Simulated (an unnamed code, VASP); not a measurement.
One calculation of Os4C, two programs

Contents of INCAR:

```
SYSTEM = Os4C
PREC = Accurate
ENCUT = 600
EDIFF = 1E-7
ISMEAR = 0
SIGMA = 0.1
LREAL = .FALSE.
LASPH = .TRUE.
NELM = 100
ALGO = Normal
ISIF = 3
LWAVE = .FALSE.
LCHARG = .FALSE.
GGA = PE
IBRION = 2
NSW = 100
EDIFFG = -0.01
```

The input KPOINTS:

```
regular mesh
0
G
  10 10 10
  0 0 0
```

The input POSCAR:

```
Os4C
1.0
    3.9470399629      0.0000000000      0.0000000000
    0.0000000000      3.9470399629      0.0000000000
    0.0000000000      0.0000000000      4.2199254962
Os C
4 1
Direct
    0.5000000000      0.0000000000      0.9588999062
    0.5000000000      0.5000000000      0.5374176517
    0.0000000000      0.5000000000      0.9588999062
    0.0000000000      0.0000000000      0.4626564564
    0.5000000000      0.5000000000      0.0827618211
```

Input for the unnamed code:

```yaml
crystal:
  lattice:
    - [3.9470399629, 0.0, 0.0]
    - [0.0, 3.9470399629, 0.0]
    - [0.0, 0.0, 4.2199254962]
  atoms:
    - { symbol: Os, position: [0.5, 0.0, 0.9588999062] }
    - { symbol: Os, position: [0.5, 0.5, 0.5374176517] }
    - { symbol: Os, position: [0.0, 0.5, 0.9588999062] }
    - { symbol: Os, position: [0.0, 0.0, 0.4626564564] }
    - { symbol: C, position: [0.5, 0.5, 0.0827618211] }
basis:
  ecutwfc: 420
kpoints:
  mp_grid: { grid: [10, 10, 10] }
hamiltonian:
  xc: pbe
scf:
  occupations: { method: gaussian, width: 0.1 }
output:
  forces: true
  stress: true
  eigenvalues: true
relax:
  adjacent_minimum: "off"
  f_tol: 0.01
  max_steps: 80
  cell: { stress_tol: 0.05 }
```

Change from the starting cell: the structure that the rattled cell fell into.

Alike in both runs: task relaxation of cell and atoms; functional PBE; k mesh 10 × 10 × 10; occupations gaussian, width 0.1 eV; no spin polarisation.

|  | VASP | unnamed code |
| --- | --- | --- |
| version | VASP 6.6.1 | unnamed code |
| potentials or method | VASP PAW PBE potentials, release 64 (Os, C) | scalar-relativistic, plane waves, PAW |
| plane-wave cutoff (eV) | 600 | 420 |
| valence electrons in the cell | 36 | 68 |

The unnamed code gave:

```
gap on the k mesh at the Fermi level, each at its own relaxed structure (eV)  : none
relaxed volume (Å³/atom)                                                      : 13.14
relaxed length of the cell vector where the two differ most in proportion (Å) : 4.229
```

Q: What did VASP give for the same quantities?

A: gap on the k mesh at the Fermi level, each at its own relaxed structure (eV): none; relaxed volume (Å³/atom): 13.20; relaxed length of the cell vector where the two differ most in proportion (Å): 4.241.

A gap of «none» marks a metal or a gap that the smearing closes. VASP's potentials hold 36 valence electrons a cell and the unnamed code's 68, so a difference there can come from the potentials and not from the codes.

Spin-orbit coupling is off throughout.

Run times:

- unnamed code: 104 s of wall time on 1 thread of an Intel Xeon Platinum 8488C (Sapphire Rapids), started by `dft run input.yaml --threads 1 --pin off --max-ram 2560MiB --backend cpu --events-out ev --progress --plain --runs-dir out`.

Each time is that of a single run on a shared host, so it is rough. The unnamed code's time covers its whole relaxation, of 6 steps. The unnamed code was a development build. These times show the scale of the cost.
